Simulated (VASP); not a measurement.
Wanted: the native input for a VASP 6.6.1 run.

```yaml
Task: single point
Functional: PBEsol
Potentials_or_basis: VASP PAW PBE potentials, release 64 (Ga_d, As, Sb)
Cutoff: 400 eV
k_mesh: 6 × 6 × 2
Occupations: fermi-dirac, width 0.05 eV
Spin: no spin polarisation
Dipole_correction: no
Further_INCAR_settings: ALGO = Normal; EDIFF = 1e-06; NBANDS = 46
```

The structure of Ga4Sb3As lies in POSCAR:

```
Ga4Sb3As
1.0
    2.8300000000      2.8300000000      0.0000000000
   -2.8300000000      2.8300000000      0.0000000000
    0.0000000000      0.0000000000     12.5101580000
Ga As Sb
4 1 3
Direct
    0.0000000000      0.0000000000      0.0000000000
    0.0000000000      0.0000000000      0.4841440000
    0.5000000000      0.5000000000      0.2262160000
    0.5000000000      0.5000000000      0.7420720000
    0.5000000000      0.0000000000      0.1131080000
    0.5000000000      0.0000000000      0.6131080000
    0.0000000000      0.5000000000      0.3551800000
    0.0000000000      0.5000000000      0.8710360000
```

These files were run (other wordings do the same):

INCAR

```
SYSTEM = Ga4Sb3As
PREC = Accurate
ENCUT = 400
EDIFF = 1E-6
ISMEAR = -1
SIGMA = 0.05
LREAL = .False.
LASPH = .True.
NELM = 120
ALGO = Normal
ISIF = 2
LWAVE = .False.
LCHARG = .False.
GGA = PS
NBANDS = 46
GGA_COMPAT = .False.
```

KPOINTS

```
Automatic mesh
0
Gamma
  6 6 2
  0 0 0
```

Potentials or basis: VASP PAW PBE potentials, release 64 (Ga_d, As, Sb).

Run with:

```bash
$ cat potpaw_PBE.64/Ga_d/POTCAR potpaw_PBE.64/As/POTCAR potpaw_PBE.64/Sb/POTCAR > POTCAR
$ mpirun -np 1 vasp_std > vasp.out
```

It gave:

```
Pressure               : 4.8 GPa
Largest force          : 0.127 eV/Å
Band gap on the k mesh : zero (bands 36 and 37 overlap by 0.08 eV)
```

Caveat: the stress differs along the axes, from 1 to 7 GPa; semilocal functionals underestimate gaps, and a narrow one can read as zero; the PAW data sets were made with another functional, which shifts forces and pressure a little; spin-orbit coupling is left out, which moves the levels of the heavy elements.

It took 110 s on 1 thread of Intel(R) Xeon(R) Processor (Emerald Rapids), with other jobs on the host, peak memory 0.3 GiB.
